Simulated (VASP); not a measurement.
# Be4Os (I4/m) in VASP: single point with PBE

Aim: the single point of Be4Os with PBE.

Program: VASP 6.6.1. These are calculated values, not measurements. Logs are shortened: lines on timing, memory, paths and dates and some standing lists are left out, and cuts for length are marked.

**1. The cell of the first run**

The structure is tetragonal, space group I4/m (No. 87). Conventional cell: a = 5.565 Å, b = 5.565 Å, c = 3.093 Å, α = 90.00°, β = 90.00°, γ = 90.00°. Be (site symmetry m) has 11 Be at 2.25 to 3.09 Å and 3 Os at 2.34 to 2.45 Å within 3.1 Å. Os (site symmetry 4/m) has 12 Be at 2.34 to 2.45 Å and 2 Os at 3.09 Å within 3.1 Å.

**2. Single point, PBE**

File POSCAR:

```
Be4Os
1.0
   -2.7824491029      2.7824491029      1.5462903516
    2.7824491029     -2.7824491029      1.5462903516
    2.7824491029      2.7824491029     -1.5462903516
Be Os
4 1
Direct
    0.7952838491      0.3899801780      0.1852640271
    0.3899801780      0.2047161509      0.5946963288
    0.6100198220      0.7952838491      0.4053036712
    0.2047161509      0.6100198220      0.8147359729
    0.0000000000      0.0000000000      0.0000000000
```

File INCAR.step1:

```
SYSTEM = Be4Os
PREC = Accurate
ENCUT = 520
EDIFF = 1E-6
ISMEAR = 0
SIGMA = 0.1
LREAL = .False.
LASPH = .True.
NELM = 100
ALGO = Fast
ISIF = 2
LWAVE = .False.
LCHARG = .True.
LMAXMIX = 4
GGA = PE
NBANDS = 16
```

File KPOINTS.step1:

```
regular mesh
0
Gamma
  14 14 14
  0 0 0
```

File INCAR.step2:

```
SYSTEM = Be4Os
PREC = Accurate
ENCUT = 520
EDIFF = 1E-6
ISMEAR = -5
SIGMA = 0.1
LREAL = .False.
LASPH = .True.
NELM = 100
ALGO = Fast
ISIF = 2
LWAVE = .False.
LCHARG = .False.
LMAXMIX = 4
GGA = PE
LORBIT = 11
NBANDS = 16
NEDOS = 2001
ICHARG = 11
```

File KPOINTS.step2:

```
regular mesh
0
Gamma
  21 21 21
  0 0 0
```

Potentials or basis: VASP PAW PBE potentials, release 64 (Be, Os).

Started as:

```bash
$ cat potpaw_PBE.64/Be/POTCAR potpaw_PBE.64/Os/POTCAR > POTCAR
$ cp INCAR.step1 INCAR
$ cp KPOINTS.step1 KPOINTS
$ mpirun -np 1 vasp_std > vasp.out
$ cp INCAR.step2 INCAR
$ cp KPOINTS.step2 KPOINTS
$ mpirun -np 1 vasp_std > vasp.out
```

OUTCAR:

```text
SYSTEM = Be4Os
   PREC = Accurate
   ENCUT = 520
   EDIFF = 1E-6
   ISMEAR = -5
   LREAL = .False.
   LASPH = .True.
   NELM = 100
   ISIF = 2
   GGA = PE
   LORBIT = 11
   ICHARG = 11

 ion  position               nearest neighbor table
   1  0.795  0.390  0.185-   4 2.25   4 2.25   5 2.34   5 2.34   5 2.45
   2  0.390  0.205  0.595-   3 2.25   3 2.25   5 2.34   5 2.34   5 2.45
   3  0.610  0.795  0.405-   2 2.25   2 2.25   5 2.34   5 2.34   5 2.45
   4  0.205  0.610  0.815-   1 2.25   1 2.25   5 2.34   5 2.34   5 2.45
   5  0.000  0.000  0.000-   4 2.34   1 2.34   1 2.34   4 2.34   3 2.34   2 2.34   3 2.34   2 2.34
                             3 2.45   2 2.45   1 2.45   4 2.45

  LATTYP: Found a body centered tetragonal cell.
 ALAT       =     5.5648982058
 C/A-ratio  =     0.5557299682

  Lattice vectors:

 A1 = (  -2.7824491029,   2.7824491029,   1.5462903516)
 A2 = (   2.7824491029,  -2.7824491029,   1.5462903516)
 A3 = (   2.7824491029,   2.7824491029,  -1.5462903516)

Analysis of symmetry for initial positions (statically):
=====================================================================
 Subroutine PRICEL returns:
 Original cell was already a primitive cell.

 Routine SETGRP: Setting up the symmetry group for a
 body centered tetragonal supercell.

 Subroutine GETGRP returns: Found  8 space group operations
 (whereof  8 operations were pure point group operations)
 out of a pool of 16 trial point group operations.

The static configuration has the point symmetry C_4h.

Analysis of symmetry for dynamics (positions and initial velocities):
=====================================================================
 Subroutine PRICEL returns:
 Original cell was already a primitive cell.

 Routine SETGRP: Setting up the symmetry group for a
 body centered tetragonal supercell.

 Subroutine GETGRP returns: Found  8 space group operations
 (whereof  8 operations were pure point group operations)
 out of a pool of 16 trial point group operations.

The dynamic configuration has the point symmetry C_4h.

 Subroutine INISYM returns: Found  8 space group operations
 (whereof  8 operations are pure point group operations),
 and found     1 'primitive' translations

----------------------------------------------------------------------------------------

                                     Primitive cell

  volume of cell :      47.8857

  direct lattice vectors                    reciprocal lattice vectors
    -2.782449103  2.782449103  1.546290352     0.000000000  0.179697806  0.323354537
     2.782449103 -2.782449103  1.546290352     0.179697806  0.000000000  0.323354537
     2.782449103  2.782449103 -1.546290352     0.179697806  0.179697806  0.000000000

  length of vectors
     4.227890712  4.227890712  4.227890712     0.369931694  0.369931694  0.254131075

  position of ions in fractional coordinates (direct lattice)
     0.795283849  0.389980178  0.185264027
     0.389980178  0.204716151  0.594696329
     0.610019822  0.795283849  0.405303671
     0.204716151  0.610019822  0.814735973
     0.000000000  0.000000000  0.000000000

  ion indices of the primitive-cell ions
   primitive index   ion index
                 1           1
                 2           2
                 3           3
                 4           4
                 5           5

----------------------------------------------------------------------------------------

 KPOINTS: regular mesh

Automatic generation of k-mesh.
 Grid dimensions read from file:
 generate k-points for:   21   21   21

 Generating k-lattice:

  Cartesian coordinates                     Fractional coordinates (reciprocal lattice)
     0.000000000  0.008557038  0.015397835     0.047619048  0.000000000 -0.000000000
     0.008557038  0.000000000  0.015397835     0.000000000  0.047619048 -0.000000000
     0.008557038  0.008557038  0.000000000     0.000000000  0.000000000  0.047619048

  Length of vectors
     0.017615795  0.017615795  0.012101480

  Shift w.r.t. Gamma in fractional coordinates (k-lattice)
     0.000000000  0.000000000  0.000000000

 TETIRR: Found  27546 inequivalent tetrahedra from    55566

 Subroutine IBZKPT returns following result:
 ===========================================

 Found   1221 irreducible k-points:

 Following reciprocal coordinates:
            Coordinates               Weight
  0.000000  0.000000  0.000000      1.000000
  0.047619  0.000000  0.000000      8.000000
  0.095238  0.000000  0.000000      8.000000
  0.142857  0.000000  0.000000      8.000000
  0.190476  0.000000  0.000000      8.000000
  0.238095  0.000000  0.000000      8.000000
[... 16 lines left out ...]
  0.333333  0.047619  0.000000      8.000000
 -0.047619 -0.333333 -0.000000      8.000000
 [... further k-points ...]
   k-points           NKPTS =   1221   k-points in BZ     NKDIM =   1221   number of bands    NBANDS=     16
   number of dos      NEDOS =   2001   number of ions     NIONS =      5
   total plane-waves  NPLWV =  32768
   dimension x,y,z NGX =    32 NGY =   32 NGZ =   32
   dimension x,y,z NGXF=    64 NGYF=   64 NGZF=   64
   ions per type =               4   1
   NGX,Y,Z   is equivalent  to a cutoff of  12.58, 12.58, 12.58 a.u.
   NGXF,Y,Z  is equivalent  to a cutoff of  25.17, 25.17, 25.17 a.u.
 SYSTEM =  Be4Os
   PREC   = accura    normal or accurate (medium, high low for compatibility)
   ISTART =      0    job   : 0-new  1-cont  2-samecut
   ICHARG =     11    charge: 1-file 2-atom 10-const
   ISPIN  =      1    spin polarized calculation?
   LNONCOLLINEAR =      F non collinear calculations
   LSORBIT =      F    spin-orbit coupling
   LASPH  =      T    aspherical Exc in radial PAW
   ENCUT  =  520.0 eV  38.22 Ry    6.18 a.u.   7.86  7.86  7.86*2*pi/ulx,y,z
   NELM   =    100;   NELMIN=  2; NELMDL=  0     # of ELM steps
   EDIFF  = 0.1E-05   stopping-criterion for ELM
   LREAL  =      F    real-space projection
   EDIFFG = 0.1E-04   stopping-criterion for IOM
   NSW    =      0    number of steps for IOM
   IBRION =     -1    ionic relax: 0-MD 1-quasi-New 2-CG
   NFREE  =      0    steps in history (QN), initial steepest desc. (CG)
   ISIF   =      2    stress and relaxation
   ISYM   =      2    0-nonsym 1-usesym 2-fastsym
   POTIM  = 0.5000    time-step for ionic-motion
   TEBEG  =    0.0;   TEEND  =   0.0 temperature during run
   PSTRESS=    0.0 pullay stress
   NELECT =      16.0000    total number of electrons
   NUPDOWN=      -1.0000    fix difference up-down
   EMIN   =  10.00;   EMAX   =-10.00  energy-range for DOS
   EFERMI =   0.00;   METHOD = LEGACY
   ISMEAR =    -5;   SIGMA  =   0.10  broadening in eV -4-tet -1-fermi 0-gaus
   EFERMI_NEDOS =   21; number of points for ismear=-14 and -15
   IALGO  =     68    algorithm
   IMIX   =      4    mixing-type and parameters
     AMIX     =   0.40;   BMIX     =  1.00
     AMIX_MAG =   1.60;   BMIX_MAG =  1.00
  volume/ion in A,a.u.               =       9.58        64.63
  Fermi-wavevector in a.u.,A,eV,Ry     =   1.136003  2.146735 17.558371  1.290504
  Thomas-Fermi vector in A             =   2.272708
   LORBIT       =     11    0 simple, 1 ext, 2 COOP (PROOUT), +10 PAW based schemes
   GGA     = PE    functional components
   LHFCALC =     F    Hartree Fock is set to
   AEXX    =    0.0000 exact exchange contribution
   IVDW    =     0    specifies the selected vdW correction
   LEPSILON=     F    determine dielectric tensor
   LRPA    =     F    only Hartree local field effects (RPA)
 non-spin polarized calculation
 RMM-DIIS sequential band-by-band and
 Fermi weights with tetrahedron method with Bloechl corrections
  energy-cutoff  :      520.00
  volume of cell :       47.89
 maximum number of plane-waves:      1318

 number of electron      16.0000001 magnetization

 Free energy of the ion-electron system (eV)
  ---------------------------------------------------
  ext. energy  EPLUGINS =         0.00000000
  ---------------------------------------------------
  free energy    TOTEN  =       -27.21288415 eV

  energy without entropy =      -27.21288415  energy(sigma->0) =      -27.21288415

 E-fermi :   6.7299     XC(G=0): -11.4113

 val. band max:        6.7758148344   @ k =  -0.4762   0.2857   0.0952
 cond. band min:       6.6668153205   @ k =  -0.0476  -0.0476   0.0476
 fundamental gap:     -0.1089995140
 Fermi energy:         6.7299048064

 k-point     1 :       0.0000    0.0000    0.0000
  band No.  band energies     occupation
      1      -3.6045      2.00000
      2       1.1145      2.00000
      3       1.8766      2.00000
      4       4.2996      2.00000
      5       4.6640      2.00000
      6       4.6640      2.00000
[... 8 lines left out ...]
     15      14.9159      0.00000
     16      16.5884      0.00000

 k-point     2 :       0.0476    0.0000    0.0000
  band No.  band energies     occupation
      1      -3.5596      2.00000
      2       1.1363      2.00000
      3       1.9154      2.00000
      4       4.2460      2.00000
      5       4.4322      2.00000
      6       4.4560      2.00000
[... 8 lines left out ...]
     15      14.9029      0.00000
     16      16.3650      0.00000

 k-point     3 :       0.0952    0.0000    0.0000
  band No.  band energies     occupation
      1      -3.4257      2.00000
      2       1.1994      2.00000
      3       2.0266      2.00000
      4       3.9311      2.00000
      5       4.0521      2.00000
      6       4.3248      2.00000
[... 8 lines left out ...]
     15      14.9815      0.00000
     16      15.9207      0.00000

 k-point     4 :       0.1429    0.0000    0.0000
  band No.  band energies     occupation
      1      -3.2057      2.00000
      2       1.2970      2.00000
      3       2.1886      2.00000
      4       3.5434      2.00000
      5       3.6875      2.00000
      6       4.2613      2.00000
[... 8 lines left out ...]
     15      15.2285      0.00000
     16      15.6437      0.00000

 k-point     5 :       0.1905    0.0000    0.0000
  band No.  band energies     occupation
      1      -2.9042      2.00000
      2       1.4129      2.00000
      3       2.3382      2.00000
      4       3.2056      2.00000
      5       3.4323      2.00000
      6       4.1846      2.00000
[... 8 lines left out ...]
     15      15.5360      0.00000
     16      15.7747      0.00000

 k-point     6 :       0.2381    0.0000    0.0000
  band No.  band energies     occupation
      1      -2.5279      2.00000
      2       1.5121      2.00000
      3       2.3652      2.00000
      4       2.9257      2.00000
      5       3.4397      2.00000
      6       4.0946      2.00000
[... 8 lines left out ...]
     15      15.6662      0.00000
     16      16.2484      0.00000
[... 267 lines left out ...]
 k-point    21 :       0.2857    0.0476    0.0000
  band No.  band energies     occupation
      1      -1.6998      2.00000
      2       1.5030      2.00000
      3       2.1038      2.00000
      4       2.8098      2.00000
      5       3.8337      2.00000
      6       4.0327      2.00000
[... 8 lines left out ...]
     15      15.6820      0.00000
     16      16.7848      0.00000

 k-point    22 :      -0.0476   -0.2857   -0.0000
  band No.  band energies     occupation
      1      -1.7012      2.00000
      2       1.5440      2.00000
      3       2.0901      2.00000
      4       2.7643      2.00000
      5       3.8518      2.00000
      6       4.0140      2.00000
[... 8 lines left out ...]
     15      15.6509      0.00000
     16      16.9888      0.00000

 k-point    23 :       0.3333    0.0476    0.0000
  band No.  band energies     occupation
      1      -1.1851      2.00000
      2       1.3959      2.00000
      3       1.8413      2.00000
      4       3.0610      2.00000
      5       3.7227      2.00000
      6       4.0341      2.00000
[... 8 lines left out ...]
     15      15.4708      0.00000
     16      16.7788      0.00000

 k-point    24 :      -0.0476   -0.3333   -0.0000
  band No.  band energies     occupation
      1      -1.1881      2.00000
      2       1.4090      2.00000
      3       1.9095      2.00000
      4       2.9026      2.00000
      5       3.7391      2.00000
      6       4.0194      2.00000
[... 8 lines left out ...]
     15      15.4318      0.00000
     16      16.7987      0.00000

 [... further k-points ...]
[... 5 lines left out ...]
  --------------------------------------------------------------------------------------
  -------------------------------------------------------------------------------------
  Total        0.0447008      0.0447008      0.0703049     -0.0000012      0.0000000     -0.0000000
  in kB        1.4956172      1.4956172      2.3522906     -0.0000398      0.0000000     -0.0000000
  external PRESSURE =       1.7811750 kB  Pullay stress =       0.0000000 kB

 VOLUME and BASIS-vectors are now :
 -----------------------------------------------------------------------------
  energy-cutoff  :      520.00
  volume of cell :       47.89
      direct lattice vectors                 reciprocal lattice vectors
    -2.782449103  2.782449103  1.546290352     0.000000000  0.179697806  0.323354537
     2.782449103 -2.782449103  1.546290352     0.179697806  0.000000000  0.323354537
     2.782449103  2.782449103 -1.546290352     0.179697806  0.179697806  0.000000000

 POSITION                                       TOTAL-FORCE (eV/Angst)
 -----------------------------------------------------------------------------------
     -0.61225      1.64322      1.54629        -0.001162      0.006003      0.000000
      1.13922      2.17020      0.00000        -0.006003     -0.001162     -0.000000
      1.64322      0.61225      1.54629         0.006003      0.001162     -0.000000
      3.39470      1.13922     -0.00000         0.001162     -0.006003     -0.000000
      0.00000      0.00000      0.00000         0.000000     -0.000000     -0.000000
 -----------------------------------------------------------------------------------
    total drift:                                0.000000     -0.000000     -0.000000

  FREE ENERGIE OF THE ION-ELECTRON SYSTEM (eV)
  ---------------------------------------------------
  free  energy   TOTEN  =       -27.2128841475 eV

  energy  without entropy=      -27.2128841475  energy(sigma->0) =      -27.21288415

 total charge

# of ion       s       p       d       tot
------------------------------------------
    1        0.422   0.683   0.000   1.104
    2        0.422   0.683   0.000   1.104
    3        0.422   0.683   0.000   1.104
    4        0.422   0.683   0.000   1.104
    5        0.672   0.762   6.240   7.674
--------------------------------------------------
tot          2.358   3.494   6.240  12.092
```

It took 4.1 min on 1 thread of Intel Xeon 6975P-C (Granite Rapids), shared host; peak memory 0.99 GiB.

Results:

* Valence electrons inside the program's atomic spheres: Be 1.10; Os 7.67

Caveat: spin-orbit coupling is left out, which moves the levels of the heavy elements.
